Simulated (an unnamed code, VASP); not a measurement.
## One calculation of GaP, two programs

```
CELL_PARAMETERS angstrom
1.93040 1.11452 6.41052
-1.93040 1.11452 6.41052
0.00000 -2.22903 6.41052
ATOMIC_POSITIONS crystal
Ga 0.43598 0.43598 0.43598
Ga 0.56402 0.56402 0.56402
P 0.05804 0.05804 0.05804
P 0.94196 0.94196 0.94196
```

Alike in both runs: task single point; functional LDA; k mesh 9 × 9 × 9; occupations gaussian, width 0.05 eV; no spin polarisation.

```csv
,VASP,unnamed code
version,VASP 6.6.1,unnamed code
potentials or method,"VASP PAW LDA potentials, release 64 (Ga_d, P)","scalar-relativistic, plane waves, PAW"
plane-wave cutoff (eV),520,420
valence electrons in the cell,36,36
```

VASP gave:

| Item | Value |
| --- | --- |
| gap on the k mesh at the Fermi level (eV) | 0.79 |
| least direct gap on the mesh (eV) | 1.07 |
| pressure (GPa) | -3.9 |
| traceless stress, the component that is largest in VASP (GPa) | -0.46 |
| rms of the force components (eV/Å) | 0.060 |

Q: Estimate the unnamed code's values.

A: gap on the k mesh at the Fermi level (eV): 0.78; least direct gap on the mesh (eV): 1.06; pressure (GPa): -3.9; traceless stress, the component that is largest in VASP (GPa): -0.41; rms of the force components (eV/Å): 0.047.

The unnamed code warns that its potentials were made for another functional, while VASP's fit it. LDA's correlation is that of Perdew and Zunger in VASP and of Perdew and Wang (1992) in the unnamed code. Atom by atom the forces differ by 0.015 eV/Å (rms over components).

Time and hardware:

- unnamed code: 8.2 s of wall time on 1 thread of an Intel Xeon Platinum 8259CL (Skylake/Cascade Lake), started by `dft run input.yaml --threads 1 --pin off --max-ram 2048MiB --backend cpu --events-out ev --progress --plain --runs-dir out`.

Each run was timed once on a shared host, so it is rough. A run may also have computed things that aren't shown. The unnamed code was a development build.
